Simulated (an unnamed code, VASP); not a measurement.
# Zr5N: VASP beside the unnamed code

```
Zr N
1.0
     1.69113   -5.58340    0.00000
     1.69113    5.58340    0.00000
     0.00000    0.00000    7.27448
Zr N
5 1
Direct
  0.86786 0.13214 0.21184
  0.13214 0.86786 0.21184
  0.13214 0.86786 0.78816
  0.86786 0.13214 0.78816
  0.50000 0.50000 0.50000
  0.00000 0.00000 0.00000
```

Alike in both runs: functional PBE; k mesh 4 × 4 × 4; occupations gaussian, width 0.1 eV; no spin polarisation.

The unnamed code relaxed the structure, and its values are those at the end. VASP's run is a single point on that final structure, the one shown.

|  | VASP | unnamed code |
| --- | --- | --- |
| version | VASP 6.6.1 | unnamed code |
| potentials or method | VASP PAW PBE potentials, release 64 (Zr_sv, N) | scalar-relativistic, plane waves, PAW |
| plane-wave cutoff (eV) | 520 | 420 |
| valence electrons in the cell | 65 | 65 |

```tsv
	VASP	unnamed code	unnamed code less VASP
gap on the k mesh at the Fermi level (eV)	none	none	-
pressure (GPa)	0.1	0.0	-0.05
rms of the force components (eV/Å)	0.009	0.009	-0.0001
```

A gap of «none» marks a metal or a gap that the smearing closes.

The k mesh is coarse, so the values compare programs but aren't converged.

Time and hardware:

- unnamed code: 134 s of wall time on 1 thread of an Intel Xeon Platinum 8375C (Ice Lake), started by `dft run input.yaml --threads 1 --pin off --max-ram 2560MiB --backend cpu --events-out ev --progress --plain --runs-dir out`.

Each run was timed once on a host shared with other jobs, which can slow it. The unnamed code's time covers its whole relaxation, of 26 steps. The unnamed code was a development build. These times show the scale of the cost.
